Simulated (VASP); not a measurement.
Input of a VASP 6.6.1 run:

File INCAR:

```
SYSTEM = MgS
PREC     = Accurate       ! precision mode
ENCUT    = 600            ! plane-wave cutoff, eV
EDIFF    = 1E-6           ! SCF threshold, eV
ISMEAR   = 0              ! smearing method
SIGMA    = 0.02           ! smearing width, eV
LREAL    = .FALSE.        ! projectors in reciprocal space
LASPH    = .TRUE.         ! aspherical terms in the spheres
NELM     = 120            ! most SCF steps
ALGO     = Normal         ! electronic algorithm
ISIF     = 2              ! what is computed and relaxed
LWAVE    = .FALSE.        ! write WAVECAR
LCHARG   = .TRUE.         ! write CHGCAR
GGA      = PS             ! functional
LELF     = .TRUE.         ! ELF
LVHAR    = .TRUE.       
NBANDS   = 16             ! bands
GGA_COMPAT= .FALSE.
```

The input KPOINTS:

```
regular mesh
0
G
  6 4 6
  0 0 0
```

POSCAR

```
MgS
1.0
    4.1992489622      0.0000000000      0.0000000000
    0.0000000000      5.9386348066      0.0000000000
    0.0000000000      0.0000000000      3.8428122411
Mg S
2 2
Direct
    0.0000000000      0.0066853685      0.0000000000
    0.5000000000      0.5066853685      0.5000000000
    0.5000000000      0.2433146315      0.0000000000
    0.0000000000      0.7433146315      0.5000000000
```

Potentials or basis: VASP PAW PBE potentials, release 64 (Mg, S).

Command:

```bash
$ cat potpaw_PBE.64/Mg/POTCAR potpaw_PBE.64/S/POTCAR > POTCAR
$ mpirun -np 1 vasp_std > vasp.out
```

Q: Estimate the pressure.

A: -3.3 GPa.

Q: Predict the band gap on the k mesh.

A: 2.62 eV.

Stress tensor (GPa, compression positive):
```
-5.54  0.00  0.00
 0.00 -4.19  0.00
 0.00  0.00 -0.09
```

Caveat: the stress differs along the axes, from -6 to -0 GPa; the PAW data sets were made with another functional, which shifts forces and pressure a little.

Run time: the PBEsol single point behind this (4 atoms in its input) took 2.3 min of wall time on one MPI rank of Intel Xeon 8481C. The host was shared, so the time is rough.
